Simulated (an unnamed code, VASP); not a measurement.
# Two plane-wave programs on Na2ZrO2

The input INCAR:

```
SYSTEM = Na2ZrO2
ALGO = Normal
EDIFF = 1E-7
EDIFFG = -0.04
ENCUT = 1130
GGA = PE
GGA_COMPAT = .False.
IBRION = 2
ISIF = 3
ISMEAR = 0
LASPH = .True.
LCHARG = .False.
LREAL = .False.
LWAVE = .False.
NELM = 120
NELMIN = 4
NSW = 90
PREC = Accurate
SIGMA = 0.1
```

KPOINTS

```
k-points
0
Gamma
  6 6 4
  0 0 0
```

File POSCAR:

```
Na2ZrO2
1.0
    3.5867115100      0.0000000000      0.0000000000
   -1.7933557600      3.1061832900      0.0000000000
    0.0000000000      0.0000000000      6.4102803300
Na Zr O
2 1 2
Direct
    0.3333333300      0.6666666700      0.6166499900
    0.6666666700      0.3333333300      0.3833500100
    0.0000000000      0.0000000000      0.0000000000
    0.6666666700      0.3333333300      0.7180050000
    0.3333333300      0.6666666700      0.2819950000
```

Input for the unnamed code:

```yaml
crystal:
  lattice:
    - [3.58671151, 0.0, 0.0]
    - [-1.79335576, 3.10618329, 0.0]
    - [0.0, 0.0, 6.41028033]
  atoms:
    - { symbol: Na, position: [0.33333333, 0.66666667, 0.61664999] }
    - { symbol: Na, position: [0.66666667, 0.33333333, 0.38335001] }
    - { symbol: Zr, position: [0.0, 0.0, 0.0] }
    - { symbol: O, position: [0.66666667, 0.33333333, 0.718005] }
    - { symbol: O, position: [0.33333333, 0.66666667, 0.281995] }
basis:
  ecutwfc: 420
kpoints:
  mp_grid: { grid: [6, 6, 4] }
hamiltonian:
  xc: pbe
scf:
  occupations: { method: gaussian, width: 0.1 }
  lower_state_search: "off"
output:
  forces: true
  stress: true
  eigenvalues: true
relax:
  adjacent_minimum: "off"
  f_tol: 0.04
  max_steps: 70
  cell: { stress_tol: 0.4 }
```

Change from the starting cell: species swapped into the CaMn2P2 type (P-3m1, No. 164).

Alike in both runs: task relaxation of cell and atoms; functional PBE; k mesh 6 × 6 × 4; occupations gaussian, width 0.1 eV; no spin polarisation.

|  | VASP | unnamed code |
| --- | --- | --- |
| version | VASP 6.6.1 | unnamed code |
| potentials or method | VASP PAW PBE potentials, release 64 (Na_sv, Zr_sv, O) | scalar-relativistic, plane waves, PAW |
| plane-wave cutoff (eV) | 1130 | 420 |
| valence electrons in the cell | 42 | 42 |

VASP gave:

* gap on the k mesh at the Fermi level, each at its own relaxed structure (eV): none
* relaxed volume (Å³/atom): 15.70
* relaxed length of the cell vector where the two differ most in proportion (Å): 8.763

Task: What did the unnamed code give for the same quantities?

Result: gap on the k mesh at the Fermi level, each at its own relaxed structure (eV): none; relaxed volume (Å³/atom): 15.88; relaxed length of the cell vector where the two differ most in proportion (Å): 8.889.

A gap of «none» marks a metal or a gap that the smearing closes.

Cost of the runs:

- unnamed code: 53 s of wall time on 1 thread of an Arm Neoverse V1, started by `dft run input.yaml --threads 1 --pin off --max-ram 2560MiB --backend cpu --events-out ev --progress --plain --runs-dir out`.

Each time is that of a single run on a shared host, so it is rough. The unnamed code's time covers its whole relaxation, of 19 steps. The unnamed code was a development build.
